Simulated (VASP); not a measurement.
A run of VASP 6.6.1:

The input INCAR:

```
SYSTEM = PrW2I2
PREC     = Accurate       ! precision mode
ENCUT    = 500            ! plane-wave cutoff, eV
EDIFF    = 1E-7           ! SCF threshold, eV
ISMEAR   = 0              ! smearing method
SIGMA    = 0.2            ! smearing width, eV
LREAL    = .False.        ! projectors in reciprocal space
LASPH    = .True.         ! aspherical terms in the spheres
NELM     = 200            ! most SCF steps
ALGO     = Normal         ! electronic algorithm
ISIF     = 3              ! what is computed and relaxed
LWAVE    = .False.        ! write WAVECAR
LCHARG   = .False.        ! write CHGCAR
GGA      = PE             ! functional
IBRION   = 2              ! ionic algorithm
NSW      = 36             ! ionic steps
EDIFFG   = -0.08          ! ionic threshold
GGA_COMPAT= .False.      
NELMIN   = 4            
LMAXMIX  = 6              ! l up to which the mixer works
```

File KPOINTS:

```
Automatic mesh
0
Gamma
  4 4 1
  0 0 0
```

The input POSCAR:

```
PrW2I2
1.0
    4.4727896000      0.0000000000      0.0000000000
   -2.2363948000      3.8735494200      0.0000000000
    0.0000000000      0.0000000000     19.0206523200
Pr W I
2 4 4
Direct
    0.0000000000      0.0000000000      0.5000000000
    0.0000000000      0.0000000000      0.0000000000
    0.6666666700      0.3333333300      0.3272900000
    0.3333333300      0.6666666700      0.8272900000
    0.6666666700      0.3333333300      0.1727100000
    0.3333333300      0.6666666700      0.6727100000
    0.3333333300      0.6666666700      0.3925299900
    0.6666666700      0.3333333300      0.8925299900
    0.3333333300      0.6666666700      0.1074700100
    0.6666666700      0.3333333300      0.6074700100
```

Potentials or basis: VASP PAW PBE potentials, release 64 (Pr_3, W_sv, I), 4f in core.

The run is started by

```bash
$ cat potpaw_PBE.64/Pr_3/POTCAR potpaw_PBE.64/W_sv/POTCAR potpaw_PBE.64/I/POTCAR > POTCAR
$ mpirun -np 1 vasp_std > vasp.out
```

Hardware: 1 thread of Intel(R) Xeon(R) 6975P-C (Granite Rapids), on a shared host.

**Question.** How long does it take, and how much memory?

**Answer.** It took 14 min on 1 thread of Intel(R) Xeon(R) 6975P-C (Granite Rapids), with other jobs on the host, peak memory 0.52 GiB. Counts: scf iterations 152, k points 4, ion steps 12.
